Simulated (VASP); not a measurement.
# CuPdS2 (I-42d) in VASP: single point with PBE

Aim: the single point of CuPdS2 with PBE.

Program: VASP 6.6.1. These are calculated values, not measurements. Logs are shortened: lines on timing, memory, paths and dates and some standing lists are left out, and cuts for length are marked.

### 1 The cell of the first run

The structure is tetragonal, space group I-42d (No. 122). The conventional cell has a = 5.238 Å, b = 5.238 Å, c = 10.296 Å, α = 90.00°, β = 90.00°, γ = 90.00°. Within 3.1 Å of Cu (site symmetry -4) lie 4 S at 2.32 Å. Within 2.9 Å of Pd (site symmetry -4) lie 4 S at 2.20 Å. Within 2.9 Å of S (site symmetry 2) lie 2 Pd at 2.20 Å and 2 Cu at 2.32 Å.

### 2 Single point, PBE

The input, INCAR:

```
SYSTEM = CuPdS2
ALGO = Normal
EDIFF = 1E-6
ENCUT = 600
GGA = PE
GGA_COMPAT = .False.
ISIF = 2
ISMEAR = -1
LASPH = .True.
LCHARG = .False.
LREAL = .False.
LWAVE = .False.
NBANDS = 43
NELM = 120
PREC = Accurate
SIGMA = 0.1
```

The input, KPOINTS:

```
k-points
0
Gamma
  4 4 4
  0 0 0
```

The input, POSCAR:

```
CuPdS2
1.0
    0.0000000000      5.2378310000      0.0000000000
    5.2378310000      0.0000000000      0.0000000000
    2.6189160000      2.6189160000     -5.1478690000
Cu Pd S
2 2 4
Direct
    0.0000000000      0.0000000000      0.0000000000
    0.7500000000      0.2500000000      0.5000000000
    0.5000000000      0.5000000000      0.0000000000
    0.2500000000      0.7500000000      0.5000000000
    0.3750000000      0.3950000000      0.7500000000
    0.6050000000      0.1250000000      0.2500000000
    0.8750000000      0.8550000000      0.7500000000
    0.1450000000      0.6250000000      0.2500000000
```

Potentials or basis: VASP PAW PBE potentials, release 64 (Cu, Pd, S).

Run with:

```bash
> cat potpaw_PBE.64/Cu/POTCAR potpaw_PBE.64/Pd/POTCAR potpaw_PBE.64/S/POTCAR > POTCAR
> mpirun -np 1 vasp_std > vasp.out
```

OUTCAR:

```text
SYSTEM = CuPdS2
   EDIFF = 1E-6
   ENCUT = 600
   GGA = PE
   ISIF = 2
   ISMEAR = -1
   LASPH = .True.
   LREAL = .False.
   NELM = 120
   PREC = Accurate

 ion  position               nearest neighbor table
   1  0.000  0.000  0.000-   5 2.32   6 2.32   8 2.32   7 2.32
   2  0.750  0.250  0.500-   8 2.32   7 2.32   5 2.32   6 2.32
   3  0.500  0.500  0.000-   7 2.20   6 2.20   8 2.20   5 2.20
   4  0.250  0.750  0.500-   6 2.20   7 2.20   5 2.20   8 2.20
   5  0.375  0.395  0.750-   4 2.20   3 2.20   1 2.32   2 2.32
   6  0.605  0.125  0.250-   4 2.20   3 2.20   1 2.32   2 2.32
   7  0.875  0.855  0.750-   3 2.20   4 2.20   2 2.32   1 2.32
   8  0.145  0.625  0.250-   3 2.20   4 2.20   2 2.32   1 2.32

  LATTYP: Found a body centered tetragonal cell.
 ALAT       =     5.2378310000
 C/A-ratio  =     1.9656491399

  Lattice vectors:

 A1 = (  -2.6189160000,   2.6189150000,   5.1478690000)
 A2 = (   2.6189150000,  -2.6189160000,   5.1478690000)
 A3 = (   2.6189160000,   2.6189160000,  -5.1478690000)

Analysis of symmetry for initial positions (statically):
=====================================================================
 Subroutine PRICEL returns:
 Original cell was already a primitive cell.

 Routine SETGRP: Setting up the symmetry group for a
 body centered tetragonal supercell.

 Subroutine GETGRP returns: Found  8 space group operations
 (whereof  4 operations were pure point group operations)
 out of a pool of 16 trial point group operations.

The static configuration has the point symmetry S_4 .
 The point group associated with its full space group is D_2d.

Analysis of symmetry for dynamics (positions and initial velocities):
=====================================================================
 Subroutine PRICEL returns:
 Original cell was already a primitive cell.

 Routine SETGRP: Setting up the symmetry group for a
 body centered tetragonal supercell.

 Subroutine GETGRP returns: Found  8 space group operations
 (whereof  4 operations were pure point group operations)
 out of a pool of 16 trial point group operations.

The dynamic configuration has the point symmetry S_4 .
 The point group associated with its full space group is D_2d.

 Subroutine INISYM returns: Found  8 space group operations
 (whereof  4 operations are pure point group operations),
 and found     1 'primitive' translations

----------------------------------------------------------------------------------------

                                     Primitive cell

  volume of cell :     141.2311

  direct lattice vectors                    reciprocal lattice vectors
     0.000000000  5.237831000  0.000000000     0.000000000  0.190918722  0.097127587
     5.237831000  0.000000000  0.000000000     0.190918722  0.000000000  0.097127587
     2.618916000  2.618916000 -5.147869000     0.000000000  0.000000000 -0.194255137

  length of vectors
     5.237831000  5.237831000  6.341766100     0.214204871  0.214204871  0.194255137

  position of ions in fractional coordinates (direct lattice)
     0.000000000  0.000000000  0.000000000
     0.750000000  0.250000000  0.500000000
     0.500000000  0.500000000  0.000000000
     0.250000000  0.750000000  0.500000000
     0.375000000  0.395000000  0.750000000
     0.605000000  0.125000000  0.250000000
     0.875000000  0.855000000  0.750000000
     0.145000000  0.625000000  0.250000000

  ion indices of the primitive-cell ions
   primitive index   ion index
                 1           1
                 2           2
                 3           3
                 4           4
                 5           5
                 6           6
                 7           7
                 8           8

----------------------------------------------------------------------------------------

 KPOINTS: k-points

Automatic generation of k-mesh.
 Grid dimensions read from file:
 generate k-points for:    4    4    4

 Generating k-lattice:

  Cartesian coordinates                     Fractional coordinates (reciprocal lattice)
     0.000000000  0.047729680  0.024281897     0.250000000  0.000000000  0.000000000
     0.047729680  0.000000000  0.024281897     0.000000000  0.250000000  0.000000000
     0.000000000  0.000000000 -0.048563784     0.000000000  0.000000000  0.250000000

  Length of vectors
     0.053551218  0.053551218  0.048563784

  Shift w.r.t. Gamma in fractional coordinates (k-lattice)
     0.000000000  0.000000000  0.000000000

 Subroutine IBZKPT returns following result:
 ===========================================

 Found     13 irreducible k-points:

 Following reciprocal coordinates:
            Coordinates               Weight
  0.000000  0.000000  0.000000      1.000000
  0.250000  0.000000  0.000000      8.000000
  0.500000  0.000000  0.000000      4.000000
  0.250000  0.250000  0.000000      8.000000
  0.500000  0.250000 -0.000000     16.000000
 -0.250000  0.250000  0.000000      4.000000
  0.500000  0.500000  0.000000      2.000000
  0.000000  0.000000  0.250000      2.000000
  0.500000  0.000000  0.250000      4.000000
 -0.250000  0.000000  0.250000      8.000000
  0.500000  0.500000  0.250000      2.000000
 -0.250000 -0.250000  0.250000      4.000000
  0.000000  0.000000  0.500000      1.000000
   k-points           NKPTS =     13   k-points in BZ     NKDIM =     13   number of bands    NBANDS=     43
   number of dos      NEDOS =    301   number of ions     NIONS =      8
   total plane-waves  NPLWV =  95256
   dimension x,y,z NGX =    42 NGY =   42 NGZ =   54
   dimension x,y,z NGXF=    84 NGYF=   84 NGZF=  108
   ions per type =               2   2   4
   NGX,Y,Z   is equivalent  to a cutoff of  13.33, 13.33, 14.16 a.u.
   NGXF,Y,Z  is equivalent  to a cutoff of  26.66, 26.66, 28.31 a.u.
 SYSTEM =  CuPdS2
   PREC   = accura    normal or accurate (medium, high low for compatibility)
   ISTART =      0    job   : 0-new  1-cont  2-samecut
   ICHARG =      2    charge: 1-file 2-atom 10-const
   ISPIN  =      1    spin polarized calculation?
   LNONCOLLINEAR =      F non collinear calculations
   LSORBIT =      F    spin-orbit coupling
   LASPH  =      T    aspherical Exc in radial PAW
   ENCUT  =  600.0 eV  44.10 Ry    6.64 a.u.  10.46 10.46 12.67*2*pi/ulx,y,z
   NELM   =    120;   NELMIN=  2; NELMDL= -5     # of ELM steps
   EDIFF  = 0.1E-05   stopping-criterion for ELM
   LREAL  =      F    real-space projection
   EDIFFG = 0.1E-04   stopping-criterion for IOM
   NSW    =      0    number of steps for IOM
   IBRION =     -1    ionic relax: 0-MD 1-quasi-New 2-CG
   NFREE  =      0    steps in history (QN), initial steepest desc. (CG)
   ISIF   =      2    stress and relaxation
   ISYM   =      2    0-nonsym 1-usesym 2-fastsym
   POTIM  = 0.5000    time-step for ionic-motion
   TEBEG  =    0.0;   TEEND  =   0.0 temperature during run
   PSTRESS=    0.0 pullay stress
   NELECT =      66.0000    total number of electrons
   NUPDOWN=      -1.0000    fix difference up-down
   EMIN   =  10.00;   EMAX   =-10.00  energy-range for DOS
   EFERMI =   0.00;   METHOD = LEGACY
   ISMEAR =    -1;   SIGMA  =   0.10  broadening in eV -4-tet -1-fermi 0-gaus
   EFERMI_NEDOS =   21; number of points for ismear=-14 and -15
   IALGO  =     38    algorithm
   IMIX   =      4    mixing-type and parameters
     AMIX     =   0.40;   BMIX     =  1.00
     AMIX_MAG =   1.60;   BMIX_MAG =  1.00
  volume/ion in A,a.u.               =      17.65       119.13
  Fermi-wavevector in a.u.,A,eV,Ry     =   1.270416  2.400738 21.959219  1.613957
  Thomas-Fermi vector in A             =   2.403405
   LORBIT       =      0    0 simple, 1 ext, 2 COOP (PROOUT), +10 PAW based schemes
   GGA     = PE    functional components
   LHFCALC =     F    Hartree Fock is set to
   AEXX    =    0.0000 exact exchange contribution
   IVDW    =     0    specifies the selected vdW correction
   LEPSILON=     F    determine dielectric tensor
   LRPA    =     F    only Hartree local field effects (RPA)
 non-spin polarized calculation
  energy-cutoff  :      600.00
  volume of cell :      141.23
 maximum number of plane-waves:      4757
 NGX is ok and might be reduce to    42

 number of electron      66.0000005 magnetization

 Free energy of the ion-electron system (eV)
  ---------------------------------------------------
  ext. energy  EPLUGINS =         0.00000000
  ---------------------------------------------------
  free energy    TOTEN  =       -34.60363093 eV

  energy without entropy =      -34.41441836  energy(sigma->0) =      -34.50902464

 E-fermi :   5.9997     XC(G=0): -10.5253

 val. band max:        5.9841692309   @ k =   0.5000   0.5000   0.0000
 cond. band min:       6.1111834203   @ k =   0.0000   0.0000   0.5000
 fundamental gap:      0.1270141895
 Fermi energy:         5.9996639064

 k-point     1 :       0.0000    0.0000    0.0000
  band No.  band energies     occupation
      1      -8.5174      2.00000
      2      -7.2973      2.00000
      3      -7.2973      2.00000
      4      -7.2629      2.00000
      5      -0.4792      2.00000
      6      -0.1484      2.00000
[... 35 lines left out ...]
     42      13.2753      0.00000
     43      13.4068      0.00000

 k-point     2 :       0.2500    0.0000    0.0000
  band No.  band energies     occupation
      1      -8.3199      2.00000
      2      -7.4276      2.00000
      3      -7.3506      2.00000
      4      -7.3097      2.00000
      5      -0.2973      2.00000
      6      -0.2138      2.00000
[... 35 lines left out ...]
     42      12.7578      0.00000
     43      13.3687      0.00000

 k-point     3 :       0.5000    0.0000    0.0000
  band No.  band energies     occupation
      1      -7.9081      2.00000
      2      -7.7861      2.00000
      3      -7.3817      2.00000
      4      -7.3671      2.00000
      5      -0.4649      2.00000
      6      -0.1340      2.00000
[... 413 lines left out ...]
      6      -0.3919      2.00000
[... 35 lines left out ...]
     42      12.5177      0.00000
     43      13.2967      0.00000

 k-point    13 :       0.0000    0.0000    0.5000
  band No.  band energies     occupation
      1      -7.9244      2.00000
      2      -7.9244      2.00000
      3      -7.2972      2.00000
      4      -7.2972      2.00000
      5      -0.5864      2.00000
      6      -0.5864      2.00000
[... 35 lines left out ...]
     42      11.3741      0.00000
     43      12.4425      0.00000

------------------------ aborting loop because EDIFF is reached ----------------------------------------

  FORCE on cell =-STRESS in cart. coord.  units (eV):
  Direction    XX          YY          ZZ          XY          YZ          ZX
  --------------------------------------------------------------------------------------
  -------------------------------------------------------------------------------------
  Total        9.4759040      9.4759040     10.6724528      0.0000000     -0.0000010     -0.0000010
  in kB      107.4980995    107.4980995    121.0721836      0.0000000     -0.0000118     -0.0000118
  external PRESSURE =     112.0227942 kB  Pullay stress =       0.0000000 kB

 VOLUME and BASIS-vectors are now :
 -----------------------------------------------------------------------------
  energy-cutoff  :      600.00
  volume of cell :      141.23
      direct lattice vectors                 reciprocal lattice vectors
     0.000000000  5.237831000  0.000000000     0.000000000  0.190918722  0.097127587
     5.237831000  0.000000000  0.000000000     0.190918722  0.000000000  0.097127587
     2.618916000  2.618916000 -5.147869000     0.000000000  0.000000000 -0.194255137

 POSITION                                       TOTAL-FORCE (eV/Angst)
 -----------------------------------------------------------------------------------
      0.00000      0.00000      0.00000         0.000000     -0.000000      0.000000
      2.61892      5.23783     -2.57393         0.000000      0.000000      0.000000
      2.61892      2.61892      0.00000         0.000000      0.000000      0.000000
      5.23783      2.61892     -2.57393        -0.000000     -0.000000      0.000000
      4.03313      3.92837     -3.86090        -2.188448      0.000000      0.000000
      1.30946      3.82362     -1.28697        -0.000000      2.188448      0.000000
      6.44253      6.54729     -3.86090         2.188448     -0.000000      0.000000
      3.92837      1.41421     -1.28697         0.000000     -2.188448     -0.000000
 -----------------------------------------------------------------------------------
    total drift:                               -0.000021     -0.000021      0.000004

  FREE ENERGIE OF THE ION-ELECTRON SYSTEM (eV)
  ---------------------------------------------------
  free  energy   TOTEN  =       -34.6036309259 eV

  energy  without entropy=      -34.4144183609  energy(sigma->0) =      -34.50902464
```

Run time: 2.6 min. Hardware: 1 thread of Intel Xeon (Emerald Rapids), shared host; peak memory 0.35 GiB.

What came out:

- Free energy: -34.6036 eV
- Pressure: 11.2 GPa
- Largest force: 2.188 eV/Å
- Band gap on the k mesh: zero (bands 33 and 34 overlap by 0.61 eV)

Forces in eV/Å, atoms in the order of the input:
```
Cu   0.000  0.000  0.000
Cu   0.000  0.000  0.000
Pd   0.000  0.000  0.000
Pd   0.000  0.000  0.000
S   -2.188  0.000  0.000
S    0.000  2.188  0.000
S    2.188  0.000  0.000
S    0.000 -2.188  0.000
```

Stress tensor (GPa, compression positive):
```
10.75  0.00  0.00
 0.00 10.75  0.00
 0.00  0.00 12.11
```

Caveat: the cell stands under pressure; forces of over 1 eV/Å act on the atoms, so gaps and moduli don't describe the material at rest. With open d or f shells a metallic result of PBE can be an artefact of self-interaction; +U or a hybrid may open a gap.

The gap in the log of VASP goes by the Fermi energy; the results here count the filled bands.